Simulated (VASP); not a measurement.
# LiSc2AlN2 (I4/mmm) in VASP: relaxation of cell and atoms with PBE

Aim: the relaxation of cell and atoms of LiSc2AlN2 with PBE.

All numbers are computed with VASP 6.6.1; they aren't measurements. Logs are shortened: lines on timing, memory, paths and dates and some standing lists are left out, and cuts for length are marked.

## 1. The cell of the first run

Symmetry: I4/mmm, No. 139, tetragonal system. The conventional cell has a = 4.428 Å, b = 4.428 Å, c = 8.173 Å, α = 90.00°, β = 90.00°, γ = 90.00°. Within 2.8 Å of Li (site symmetry 4/mmm) lie 2 N at 2.12 Å. Sc (site symmetry -4m2) has 4 N at 2.22 Å and 4 Li at 3.01 Å and 4 Al at 3.01 Å and 4 Sc at 3.13 Å within 3.2 Å. Within 2.6 Å of Al (site symmetry 4/mmm) lie 2 N at 1.96 Å. Within 2.6 Å of N (site symmetry 4mm) lie 1 Al at 1.96 Å and 1 Li at 2.12 Å and 4 Sc at 2.22 Å.

The cell was generated, and may not be a known phase.

## 2. Relaxation of cell and atoms, PBE

INCAR

```
SYSTEM = LiSc2AlN2
  PREC = Accurate
  ENCUT = 600
  EDIFF = 1E-6
  ISMEAR = 0
  SIGMA = 0.1
  LREAL = .FALSE.
  LASPH = .TRUE.
  NELM = 80
  ALGO = Normal
  ISIF = 3
  LWAVE = .FALSE.
  LCHARG = .FALSE.
  GGA = PE
  IBRION = 2
  NSW = 100
  EDIFFG = -0.01
```

KPOINTS

```
Automatic mesh
0
G
  10 10 10
  0 0 0
```

POSCAR

```
LiSc2AlN2
1.0
   -2.2139133925      2.2139133925      4.0862534546
    2.2139133925     -2.2139133925      4.0862534546
    2.2139133925      2.2139133925     -4.0862534546
Li Sc Al N
1 2 1 2
Direct
    0.0000000000      0.0000000000      0.0000000000
    0.7500000000      0.2500000000      0.5000000000
    0.2500000000      0.7500000000      0.5000000000
    0.5000000000      0.5000000000      0.0000000000
    0.2598887069      0.2598887069      0.0000000000
    0.7401112931      0.7401112931      0.0000000000
```

Potentials or basis: VASP PAW PBE potentials, release 64 (Li_sv, Sc_sv, Al, N).

Started as:

```
$ cat potpaw_PBE.64/Li_sv/POTCAR potpaw_PBE.64/Sc_sv/POTCAR potpaw_PBE.64/Al/POTCAR potpaw_PBE.64/N/POTCAR > POTCAR
$ mpirun -np 1 vasp_std > vasp.out
```

OUTCAR:

```text
SYSTEM = LiSc2AlN2
   PREC = Accurate
   ENCUT = 600
   EDIFF = 1E-6
   ISMEAR = 0
   LREAL = .FALSE.
   LASPH = .TRUE.
   NELM = 80
   ISIF = 3
   GGA = PE
   IBRION = 2
   NSW = 100
   EDIFFG = -0.01

 ion  position               nearest neighbor table
   1  0.000  0.000  0.000-   5 2.12   6 2.12   2 3.01   3 3.01   2 3.01   3 3.01   2 3.01   3 3.01
                             2 3.01   3 3.01
   2  0.750  0.250  0.500-   6 2.22   5 2.22   5 2.22   6 2.22   1 3.01   4 3.01   4 3.01   1 3.01
                             4 3.01   1 3.01   1 3.01   4 3.01   3 3.13   3 3.13   3 3.13   3 3.13
   3  0.250  0.750  0.500-   6 2.22   5 2.22   5 2.22   6 2.22   1 3.01   1 3.01   4 3.01   4 3.01
                             4 3.01   1 3.01   1 3.01   4 3.01   2 3.13   2 3.13   2 3.13   2 3.13
   4  0.500  0.500  0.000-   5 1.96   6 1.96   3 3.01   2 3.01   3 3.01   2 3.01   2 3.01   3 3.01
                             2 3.01   3 3.01
   5  0.260  0.260  0.000-   4 1.96   1 2.12   3 2.22   2 2.22   3 2.22   2 2.22
   6  0.740  0.740  0.000-   4 1.96   1 2.12   2 2.22   3 2.22   3 2.22   2 2.22

  LATTYP: Found a body centered tetragonal cell.
 ALAT       =     4.4278267850
 C/A-ratio  =     1.8457151343

  Lattice vectors:

 A1 = (  -2.2139133925,   2.2139133925,   4.0862534546)
 A2 = (   2.2139133925,  -2.2139133925,   4.0862534546)
 A3 = (   2.2139133925,   2.2139133925,  -4.0862534546)

Analysis of symmetry for initial positions (statically):
=====================================================================
 Subroutine PRICEL returns:
 Original cell was already a primitive cell.

 Routine SETGRP: Setting up the symmetry group for a
 body centered tetragonal supercell.

 Subroutine GETGRP returns: Found 16 space group operations
 (whereof 16 operations were pure point group operations)
 out of a pool of 16 trial point group operations.

The static configuration has the point symmetry D_4h.

Analysis of symmetry for dynamics (positions and initial velocities):
=====================================================================
 Subroutine PRICEL returns:
 Original cell was already a primitive cell.

 Routine SETGRP: Setting up the symmetry group for a
 body centered tetragonal supercell.

 Subroutine GETGRP returns: Found 16 space group operations
 (whereof 16 operations were pure point group operations)
 out of a pool of 16 trial point group operations.

The dynamic configuration has the point symmetry D_4h.

 Subroutine INISYM returns: Found 16 space group operations
 (whereof 16 operations are pure point group operations),
 and found     1 'primitive' translations

----------------------------------------------------------------------------------------

                                     Primitive cell

  volume of cell :      80.1137

  direct lattice vectors                    reciprocal lattice vectors
    -2.213913392  2.213913392  4.086253455     0.000000000  0.225844426  0.122361475
     2.213913392 -2.213913392  4.086253455     0.225844426  0.000000000  0.122361475
     2.213913392  2.213913392 -4.086253455     0.225844426  0.225844426  0.000000000

  length of vectors
     5.147843462  5.147843462  5.147843462     0.256861900  0.256861900  0.319392251

  position of ions in fractional coordinates (direct lattice)
     0.000000000  0.000000000  0.000000000
     0.750000000  0.250000000  0.500000000
     0.250000000  0.750000000  0.500000000
     0.500000000  0.500000000  0.000000000
     0.259888707  0.259888707  0.000000000
     0.740111293  0.740111293  0.000000000

  ion indices of the primitive-cell ions
   primitive index   ion index
                 1           1
                 2           2
                 3           3
                 4           4
                 5           5
                 6           6

----------------------------------------------------------------------------------------

 KPOINTS: Automatic mesh

Automatic generation of k-mesh.
 Grid dimensions read from file:
 generate k-points for:   10   10   10

 Generating k-lattice:

  Cartesian coordinates                     Fractional coordinates (reciprocal lattice)
     0.000000000  0.022584443  0.012236148     0.100000000  0.000000000  0.000000000
     0.022584443  0.000000000  0.012236148     0.000000000  0.100000000  0.000000000
     0.022584443  0.022584443  0.000000000     0.000000000  0.000000000  0.100000000

  Length of vectors
     0.025686190  0.025686190  0.031939225

  Shift w.r.t. Gamma in fractional coordinates (k-lattice)
     0.000000000  0.000000000  0.000000000

 Subroutine IBZKPT returns following result:
 ===========================================

 Found    102 irreducible k-points:

 Following reciprocal coordinates:
            Coordinates               Weight
  0.000000  0.000000  0.000000      1.000000
  0.100000 -0.000000  0.000000      8.000000
  0.200000 -0.000000  0.000000      8.000000
  0.300000  0.000000  0.000000      8.000000
  0.400000  0.000000  0.000000      8.000000
  0.500000 -0.000000  0.000000      4.000000
[... 16 lines left out ...]
  0.300000  0.300000  0.000000      8.000000
  0.400000  0.300000  0.000000     16.000000
 [... further k-points ...]
   k-points           NKPTS =    102   k-points in BZ     NKDIM =    102   number of bands    NBANDS=     23
   number of dos      NEDOS =    301   number of ions     NIONS =      6
   total plane-waves  NPLWV =  74088
   dimension x,y,z NGX =    42 NGY =   42 NGZ =   42
   dimension x,y,z NGXF=    84 NGYF=   84 NGZF=   84
   ions per type =               1   2   1   2
   NGX,Y,Z   is equivalent  to a cutoff of  13.56, 13.56, 13.56 a.u.
   NGXF,Y,Z  is equivalent  to a cutoff of  27.13, 27.13, 27.13 a.u.
 SYSTEM =  LiSc2AlN2
   PREC   = accura    normal or accurate (medium, high low for compatibility)
   ISTART =      0    job   : 0-new  1-cont  2-samecut
   ICHARG =      2    charge: 1-file 2-atom 10-const
   ISPIN  =      1    spin polarized calculation?
   LNONCOLLINEAR =      F non collinear calculations
   LSORBIT =      F    spin-orbit coupling
   LASPH  =      T    aspherical Exc in radial PAW
   ENCUT  =  600.0 eV  44.10 Ry    6.64 a.u.  10.28 10.28 10.28*2*pi/ulx,y,z
   NELM   =     80;   NELMIN=  2; NELMDL= -5     # of ELM steps
   EDIFF  = 0.1E-05   stopping-criterion for ELM
   LREAL  =      F    real-space projection
   EDIFFG = -.1E-01   stopping-criterion for IOM
   NSW    =    100    number of steps for IOM
   IBRION =      2    ionic relax: 0-MD 1-quasi-New 2-CG
   NFREE  =      1    steps in history (QN), initial steepest desc. (CG)
   ISIF   =      3    stress and relaxation
   ISYM   =      2    0-nonsym 1-usesym 2-fastsym
   POTIM  = 0.5000    time-step for ionic-motion
   TEBEG  =    0.0;   TEEND  =   0.0 temperature during run
   PSTRESS=    0.0 pullay stress
   NELECT =      38.0000    total number of electrons
   NUPDOWN=      -1.0000    fix difference up-down
   EMIN   =  10.00;   EMAX   =-10.00  energy-range for DOS
   EFERMI =   0.00;   METHOD = LEGACY
   ISMEAR =     0;   SIGMA  =   0.10  broadening in eV -4-tet -1-fermi 0-gaus
   EFERMI_NEDOS =   21; number of points for ismear=-14 and -15
   IALGO  =     38    algorithm
   IMIX   =      4    mixing-type and parameters
     AMIX     =   0.40;   BMIX     =  1.00
     AMIX_MAG =   1.60;   BMIX_MAG =  1.00
  volume/ion in A,a.u.               =      13.35        90.11
  Fermi-wavevector in a.u.,A,eV,Ry     =   1.276734  2.412678 22.178182  1.630050
  Thomas-Fermi vector in A             =   2.409374
   LORBIT       =      0    0 simple, 1 ext, 2 COOP (PROOUT), +10 PAW based schemes
   GGA     = PE    functional components
   LHFCALC =     F    Hartree Fock is set to
   AEXX    =    0.0000 exact exchange contribution
   IVDW    =     0    specifies the selected vdW correction
   LEPSILON=     F    determine dielectric tensor
   LRPA    =     F    only Hartree local field effects (RPA)
 conjugate gradient relaxation of ions
 non-spin polarized calculation
 Gauss-broadening in eV      SIGMA  =   0.10
  energy-cutoff  :      600.00
  volume of cell :       80.11
 maximum number of plane-waves:      2701
 NGX is ok and might be reduce to    42

--------------------------------------- Ionic step        1  -------------------------------------------

 number of electron      38.0000007 magnetization

 Free energy of the ion-electron system (eV)
  ---------------------------------------------------
  ext. energy  EPLUGINS =         0.00000000
  ---------------------------------------------------
  free energy    TOTEN  =       -41.41698868 eV

  energy without entropy =      -41.41106623  energy(sigma->0) =      -41.41402745

------------------------ aborting loop because EDIFF is reached ----------------------------------------

  FORCE on cell =-STRESS in cart. coord.  units (eV):
  Direction    XX          YY          ZZ          XY          YZ          ZX
  --------------------------------------------------------------------------------------
  -------------------------------------------------------------------------------------
  Total        0.2862481      0.2862481      0.0087704      0.0000000      0.0000000     -0.0000000
  in kB        5.7246199      5.7246199      0.1753976      0.0000000      0.0000000     -0.0000000
  external PRESSURE =       3.8748791 kB  Pullay stress =       0.0000000 kB
[... 65 lines left out ...]
  energy  without entropy=      -41.4114078975  energy(sigma->0) =      -41.41438516

--------------------------------------- Ionic step        3  -------------------------------------------

 number of electron      38.0000007 magnetization

 Free energy of the ion-electron system (eV)
  ---------------------------------------------------
  ext. energy  EPLUGINS =         0.00000000
  ---------------------------------------------------
  free energy    TOTEN  =       -41.41745729 eV

  energy without entropy =      -41.41151258  energy(sigma->0) =      -41.41448494

 E-fermi :   5.3948     XC(G=0): -10.5586

 val. band max:        5.3713064634   @ k =  -0.2000  -0.2000   0.2000
 cond. band min:       5.3958388924   @ k =  -0.3000   0.5000   0.3000
 fundamental gap:      0.0245324290
 Fermi energy:         5.3948242255

 k-point     1 :       0.0000    0.0000    0.0000
  band No.  band energies     occupation
      1     -43.7630      2.00000
      2     -43.6872      2.00000
      3     -39.9725      2.00000
      4     -22.5634      2.00000
      5     -22.5634      2.00000
      6     -22.4595      2.00000
[... 613 lines left out ...]
     22       7.8843      0.00000
     23       8.3025      0.00000

 [... further k-points ...]

------------------------ aborting loop because EDIFF is reached ----------------------------------------

  FORCE on cell =-STRESS in cart. coord.  units (eV):
  Direction    XX          YY          ZZ          XY          YZ          ZX
  --------------------------------------------------------------------------------------
  -------------------------------------------------------------------------------------
  Total       -0.0056149     -0.0056149     -0.0575773      0.0000000      0.0000000      0.0000000
  in kB       -0.1119279     -0.1119279     -1.1477458      0.0000000      0.0000000      0.0000000
  external PRESSURE =      -0.4572005 kB  Pullay stress =       0.0000000 kB
[... 21 lines left out ...]
  FREE ENERGIE OF THE ION-ELECTRON SYSTEM (eV)
  ---------------------------------------------------
  free  energy   TOTEN  =       -41.4174572936 eV

  energy  without entropy=      -41.4115125785  energy(sigma->0) =      -41.41448494

 reached required accuracy - stopping structural energy minimisation
```

Run time: 20 min. Hardware: 1 thread of Intel Xeon 8259CL, shared host; peak memory 0.44 GiB.

Results:

```yaml
Free_energy: -41.4175 eV
Relaxed_volume: 13.40 Å³/atom
Relaxed_cell: a = 5.151 Å, b = 5.151 Å, c = 5.151 Å, α = 129.00°, β = 129.00°, γ = 75.01°
Space_group_after_relaxing_to_0.1_Å: I4/mmm (No. 139)
Energy_gained_by_relaxing: 0.1 meV/atom
Ionic_steps: 3
Pressure_after_relaxing: 0.0 GPa
Largest_force_after_relaxing: 0.005 eV/Å
Band_gap_on_the_k_mesh: zero (bands 19 and 20 overlap by 1.29 eV)
```

Forces in eV/Å, atoms in the order of the input:
```
Li   0.000  0.000  0.000
Sc   0.000  0.000  0.000
Sc   0.000  0.000  0.000
Al   0.000  0.000  0.000
N    0.000  0.000  0.005
N    0.000  0.000 -0.005
```

Stress tensor (GPa, compression positive):
```
-0.01  0.00  0.00
 0.00 -0.01  0.00
 0.00  0.00 -0.11
```

Step by step:
| step | energy change (eV) | largest force (eV/Å) | pressure (GPa) | volume (Å³) |
| --- | --- | --- | --- | --- |
| 1 | 0.0000 | 0.0083 | 0.39 | 80.11 |
| 2 | -0.0004 | 0.0033 | -0.25 | 80.49 |
| 3 | -0.0005 | 0.0046 | -0.05 | 80.37 |

Final structure:
```
CELL_PARAMETERS angstrom
-2.21746 2.21746 4.08645
2.21746 -2.21746 4.08645
2.21746 2.21746 -4.08645
ATOMIC_POSITIONS crystal
Li 0.00000 0.00000 0.00000
Sc 0.75000 0.25000 0.50000
Sc 0.25000 0.75000 0.50000
Al 0.50000 0.50000 0.00000
N 0.25992 0.25992 0.00000
N 0.74008 0.74008 0.00000
```

Caveat: the cutoff is under 1.25 times the usual one of these potentials, so pressure, stress and relaxed cells hold a basis-set (Pulay) error.

The gap in the log of VASP goes by the Fermi energy; the results here count the filled bands.